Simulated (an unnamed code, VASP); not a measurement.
## Two plane-wave programs on AlP

INCAR

```
PREC     = Accurate       # precision mode
ENCUT    = 500            # plane-wave cutoff, eV
EDIFF    = 1E-6           # SCF threshold, eV
ISMEAR   = 0              # smearing method
SIGMA    = 0.05           # smearing width, eV
LREAL    = False          # projectors in reciprocal space
LASPH    = True           # aspherical terms in the spheres
NELM     = 120            # most SCF steps
ALGO     = Normal         # electronic algorithm
ISIF     = 2              # what is computed and relaxed
LWAVE    = False          # write WAVECAR
LCHARG   = True           # write CHGCAR
LELF     = True           # ELF
LVHAR    = True         
NBANDS   = 11             # bands
GGA_COMPAT= False
```

Contents of KPOINTS:

```
Automatic mesh
0
Gamma
  10 10 10
```

File POSCAR:

```
AlP
1.0
    0.0000000000      2.7255857500      2.6716190453
    2.6716190453      0.0000000000      2.6716190453
    2.6716190453      2.7255857500      0.0000000000
Al P
1 1
Direct
    0.0000000000      0.0000000000      0.0000000000
    0.7500000000      0.7500000000      0.7500000000
```

Input for the unnamed code:

```yaml
crystal:
  lattice:
    - [0.0, 2.72558575, 2.6716190453]
    - [2.6716190453, 0.0, 2.6716190453]
    - [2.6716190453, 2.72558575, 0.0]
  atoms:
    - { symbol: Al, position: [0.0, 0.0, 0.0] }
    - { symbol: P, position: [0.75, 0.75, 0.75] }
basis:
  ecutwfc: 420
kpoints:
  mp_grid: { grid: [10, 10, 10] }
hamiltonian:
  xc: lda
  pseudopotentials: { kind: paw, paw: { folder: soft_1 } }
scf:
  occupations: { method: gaussian, width: 0.05 }
output:
  forces: true
  stress: true
  eigenvalues: true
```

Alike in both runs: task single point; functional LDA; k mesh 10 × 10 × 10; occupations gaussian, width 0.05 eV; no spin polarisation.

|  | VASP | unnamed code |
| --- | --- | --- |
| version | VASP 6.6.1 | unnamed code |
| potentials or method | VASP PAW LDA potentials, release 64 (Al, P), cutoff 500 eV | scalar-relativistic, plane waves, PAW |
| valence electrons in the cell | 8 | 8 |

|  | VASP | unnamed code | unnamed code less VASP |
| --- | --- | --- | --- |
| gap on the k mesh at the Fermi level (eV) | 1.28 | 1.29 | +0.005 |
| least direct gap on the mesh (eV) | 3.47 | 3.45 | -0.016 |
| pressure (GPa) | 3.0 | 2.9 | -0.06 |
| traceless stress, the component that is largest in VASP (GPa) | -0.86 | -0.87 | -0.001 |

The unnamed code warns that its potentials were made for another functional, while VASP's fit it. LDA's correlation is that of Perdew and Zunger in VASP and of Perdew and Wang (1992) in the unnamed code.

How long it took:

- unnamed code: 3.2 s of wall time on 1 thread of an Arm Neoverse V2, started by `dft run input.yaml --threads 1 --pin off --max-ram 2048MiB --backend cpu --events-out ev --progress --plain --runs-dir out`.

Each run was timed once on a shared host, so it is rough. A time includes anything else that the run computed. The unnamed code was a development build. These times show the scale of the cost.
